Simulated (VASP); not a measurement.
Input of a VASP 6.6.1 run:

File INCAR:

```
SYSTEM = GaP
ALGO     = Normal         ! electronic algorithm
EDIFF    = 1E-6           ! SCF threshold, eV
ENCUT    = 500            ! plane-wave cutoff, eV
GGA_COMPAT= .FALSE.      
ISIF     = 2              ! what is computed and relaxed
ISMEAR   = 0              ! smearing method
LASPH    = .TRUE.         ! aspherical terms in the spheres
LCHARG   = .FALSE.        ! write CHGCAR
LREAL    = .FALSE.        ! projectors in reciprocal space
LWAVE    = .FALSE.        ! write WAVECAR
NBANDS   = 16             ! bands
NELM     = 120            ! most SCF steps
PREC     = Accurate       ! precision mode
SIGMA    = 0.01           ! smearing width, eV
```

KPOINTS

```
k-points
0
G
  8 8 8
  0 0 0
```

The input POSCAR:

```
GaP
1.0
    0.0000000000      2.5790110938      2.5790110938
    2.5790110938      0.0000000000      2.5790110938
    2.5790110938      2.5790110938      0.0000000000
Ga P
1 1
Direct
    0.0000000000      0.0000000000      0.0000000000
    0.7500000000      0.7500000000      0.7500000000
```

Potentials or basis: VASP PAW LDA potentials, release 64 (Ga_d, P).

The run is started by

```console
$ cat potpaw_LDA.64/Ga_d/POTCAR potpaw_LDA.64/P/POTCAR > POTCAR
$ mpirun -np 1 vasp_std > vasp.out
```

Problem. What does it give for the band gap on the k mesh?

Solution. 1.12 eV (least direct gap 3.05 eV).

Problem. What does it give for the pressure?

Solution. 16.1 GPa.

Caveat: the cell stands under pressure. A k mesh can miss the band edges.

Time and hardware: the LDA single point behind this (2 atoms in its input) took 22 s (wall time) on one MPI rank of Intel Xeon 8481C. The host was shared with other jobs.
